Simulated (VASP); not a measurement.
# Ag (I4/mmm) in VASP: single point with PBE

Aim: the single point of Ag with PBE.

All numbers are computed with VASP 6.6.1; they aren't measurements. Logs are shortened: lines on timing, memory, paths and dates and some standing lists are left out, and cuts for length are marked.

### 1 The cell of the first run

Symmetry: I4/mmm, No. 139, tetragonal system. Conventional cell: a = 3.444 Å, b = 3.444 Å, c = 3.047 Å, α = 90.00°, β = 90.00°, γ = 90.00°. Ag (site symmetry 4/mmm) has 14 Ag at 2.87 to 3.44 Å within 3.8 Å.

### 2 Single point, PBE

INCAR reads:

```
SYSTEM = Ag
PREC = Accurate ; ENCUT = 520
EDIFF = 1E-7 ; ISMEAR = 0
SIGMA = 0.1 ; LREAL = .FALSE.
LASPH = .TRUE. ; NELM = 100
ALGO = Fast ; ISIF = 2
LWAVE = .FALSE. ; LCHARG = .FALSE.
GGA = PE ; NBANDS = 12
```

KPOINTS reads:

```
regular mesh
0
G
  10 10 10
  0 0 0
```

POSCAR reads:

```
Ag
1.0
   -1.7218166405      1.7218166405      1.5237172135
    1.7218166405     -1.7218166405      1.5237172135
    1.7218166405      1.7218166405     -1.5237172135
Ag
1
Direct
    0.0000000000      0.0000000000      0.0000000000
```

Potentials or basis: VASP PAW PBE potentials, release 64 (Ag).

Launch:

```
$ cat potpaw_PBE.64/Ag/POTCAR > POTCAR
$ mpirun -np 1 vasp_std > vasp.out
```

OUTCAR:

```text
SYSTEM = Ag
   PREC = Accurate
   ENCUT = 520
   EDIFF = 1E-7
   ISMEAR = 0
   LREAL = .FALSE.
   LASPH = .TRUE.
   NELM = 100
   ISIF = 2
   GGA = PE

 ion  position               nearest neighbor table
   1  0.000  0.000  0.000-

  LATTYP: Found a body centered tetragonal cell.
 ALAT       =     3.4436332810
 C/A-ratio  =     0.8849474315

  Lattice vectors:

 A1 = (  -1.7218166405,   1.7218166405,   1.5237172135)
 A2 = (   1.7218166405,  -1.7218166405,   1.5237172135)
 A3 = (   1.7218166405,   1.7218166405,  -1.5237172135)

Analysis of symmetry for initial positions (statically):
=====================================================================
 Subroutine PRICEL returns:
 Original cell was already a primitive cell.

 Routine SETGRP: Setting up the symmetry group for a
 body centered tetragonal supercell.

 Subroutine GETGRP returns: Found 16 space group operations
 (whereof 16 operations were pure point group operations)
 out of a pool of 16 trial point group operations.

The static configuration has the point symmetry D_4h.

Analysis of symmetry for dynamics (positions and initial velocities):
=====================================================================
 Subroutine PRICEL returns:
 Original cell was already a primitive cell.

 Routine SETGRP: Setting up the symmetry group for a
 body centered tetragonal supercell.

 Subroutine GETGRP returns: Found 16 space group operations
 (whereof 16 operations were pure point group operations)
 out of a pool of 16 trial point group operations.

The dynamic configuration has the point symmetry D_4h.

 Subroutine INISYM returns: Found 16 space group operations
 (whereof 16 operations are pure point group operations),
 and found     1 'primitive' translations

----------------------------------------------------------------------------------------

                                     Primitive cell

  volume of cell :      18.0692

  direct lattice vectors                    reciprocal lattice vectors
    -1.721816640  1.721816640  1.523717213     0.000000000  0.290390967  0.328144879
     1.721816640 -1.721816640  1.523717213     0.290390967  0.000000000  0.328144879
     1.721816640  1.721816640 -1.523717213     0.290390967  0.290390967  0.000000000

  length of vectors
     2.872458744  2.872458744  2.872458744     0.438184864  0.438184864  0.410674845

  position of ions in fractional coordinates (direct lattice)
     0.000000000  0.000000000  0.000000000

  ion indices of the primitive-cell ions
   primitive index   ion index
                 1           1

[... 85 lines left out ...]
   EFERMI =   0.00;   METHOD = LEGACY
   ISMEAR =     0;   SIGMA  =   0.10  broadening in eV -4-tet -1-fermi 0-gaus
   EFERMI_NEDOS =   21; number of points for ismear=-14 and -15
   IALGO  =     68    algorithm
   IMIX   =      4    mixing-type and parameters
     AMIX     =   0.40;   BMIX     =  1.00
     AMIX_MAG =   1.60;   BMIX_MAG =  1.00
  volume/ion in A,a.u.               =      18.07       121.94
  Fermi-wavevector in a.u.,A,eV,Ry     =   1.387479  2.621955 26.192538  1.925097
  Thomas-Fermi vector in A             =   2.511696
   LORBIT       =      0    0 simple, 1 ext, 2 COOP (PROOUT), +10 PAW based schemes
   GGA     = PE    functional components
   LHFCALC =     F    Hartree Fock is set to
   AEXX    =    0.0000 exact exchange contribution
   IVDW    =     0    specifies the selected vdW correction
   LEPSILON=     F    determine dielectric tensor
   LRPA    =     F    only Hartree local field effects (RPA)
 non-spin polarized calculation
 RMM-DIIS sequential band-by-band and
 Gauss-broadening in eV      SIGMA  =   0.10
  energy-cutoff  :      520.00
  volume of cell :       18.07
 maximum number of plane-waves:       513
 NGX is ok and might be reduce to    24
   NGX = 11   NGY = 11   NGZ = 11

 number of electron      11.0000000 magnetization

 Free energy of the ion-electron system (eV)
  ---------------------------------------------------
  ext. energy  EPLUGINS =         0.00000000
  ---------------------------------------------------
  free energy    TOTEN  =        -2.67361742 eV

  energy without entropy =       -2.67076461  energy(sigma->0) =       -2.67219101

 E-fermi :   7.6391     XC(G=0): -11.8635

 val. band max:        7.6361298319   @ k =   0.3000   0.1000   0.1000
 cond. band min:       7.6597897290   @ k =   0.5000   0.3000  -0.0000
 fundamental gap:      0.0236598970
 Fermi energy:         7.6391183128

 k-point     1 :       0.0000    0.0000    0.0000
  band No.  band energies     occupation
      1       0.3043      2.00000
      2       2.6210      2.00000
      3       3.1749      2.00000
      4       3.1749      2.00000
      5       3.7461      2.00000
      6       4.3800      2.00000
      7      24.5441      0.00000
      8      24.5441      0.00000
      9      27.0577      0.00000
     10      30.2128      0.00000
     11      30.2128      0.00000
     12      30.7317      0.00000
[... 331 lines left out ...]
 k-point    24 :       0.4000    0.3000   -0.0000
  band No.  band energies     occupation
      1       2.1911      2.00000
      2       2.7491      2.00000
      3       3.1312      2.00000
      4       4.1366      2.00000
      5       4.2781      2.00000
      6      10.1602      0.00000
      7      12.9220      0.00000
      8      14.5921      0.00000
      9      21.7885      0.00000
     10      27.3895      0.00000
     11      29.5458      0.00000
     12      35.6840      0.00000

 [... further k-points ...]

------------------------ aborting loop because EDIFF is reached ----------------------------------------

  FORCE on cell =-STRESS in cart. coord.  units (eV):
  Direction    XX          YY          ZZ          XY          YZ          ZX
  --------------------------------------------------------------------------------------
  -------------------------------------------------------------------------------------
  Total       -0.0147670     -0.0147670     -0.0280213      0.0000000      0.0000000     -0.0000000
  in kB       -1.3093761     -1.3093761     -2.4846248      0.0000000      0.0000000     -0.0000000
  external PRESSURE =      -1.7011257 kB  Pullay stress =       0.0000000 kB

 VOLUME and BASIS-vectors are now :
 -----------------------------------------------------------------------------
  energy-cutoff  :      520.00
  volume of cell :       18.07
      direct lattice vectors                 reciprocal lattice vectors
    -1.721816640  1.721816640  1.523717213     0.000000000  0.290390967  0.328144879
     1.721816640 -1.721816640  1.523717213     0.290390967  0.000000000  0.328144879
     1.721816640  1.721816640 -1.523717213     0.290390967  0.290390967  0.000000000

 POSITION                                       TOTAL-FORCE (eV/Angst)
 -----------------------------------------------------------------------------------
      0.00000      0.00000      0.00000         0.000000     -0.000000      0.000000
 -----------------------------------------------------------------------------------
    total drift:                                0.000000      0.000000     -0.000000

  FREE ENERGIE OF THE ION-ELECTRON SYSTEM (eV)
  ---------------------------------------------------
  free  energy   TOTEN  =        -2.6736174211 eV

  energy  without entropy=       -2.6707646086  energy(sigma->0) =       -2.67219101
```

It took 12 s on 1 thread of Intel Xeon Platinum 8488C (Sapphire Rapids), shared host; peak memory 0.15 GiB.

Results:

```yaml
Free_energy: -2.6736 eV
Pressure: -0.2 GPa
```

Stress tensor (GPa, compression positive):
```
-0.13  0.00  0.00
 0.00 -0.13  0.00
 0.00  0.00 -0.25
```
